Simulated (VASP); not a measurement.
Nb, 1 atom in the cell. Symmetry: R-3m, No. 166, trigonal system. The conventional cell has a = 3.095 Å, b = 3.095 Å, c = 6.971 Å, α = 90.00°, β = 90.00°, γ = 120.00°. Within 3.9 Å of Nb (site symmetry -3m) lie 12 Nb at 2.93 to 3.09 Å. 

```yaml
Program: VASP 6.6.1
Task: single point
Functional: r2SCAN
Potentials_or_basis: VASP PAW PBE potentials, release 64 (Nb_sv)
Cutoff: 550 eV
k_mesh: 12 × 12 × 15
Occupations: gaussian, width 0.1 eV
Spin: no spin polarisation
Dipole_correction: no
Further_INCAR_settings: ALGO = Normal; EDIFF = 1e-06; NBANDS = 12; ISYM = 0
```

Potentials or basis: VASP PAW PBE potentials, release 64 (Nb_sv).

Launch:

```console
$ cat potpaw_PBE.64/Nb_sv/POTCAR > POTCAR
$ cp INCAR.step1 INCAR
$ mpirun -np 1 vasp_std > vasp.out
$ cp INCAR.step2 INCAR
$ mpirun -np 1 vasp_std > vasp.out
```

Hardware: 1 thread of Oxide Virtual Turin-like Processor, with other jobs on the host.

Question: Estimate the wall time of this run.

Answer: Wall time 12 min on 1 thread of Oxide Virtual Turin-like Processor, with other jobs on the host, peak memory 0.33 GiB. Counts: k points 1082.
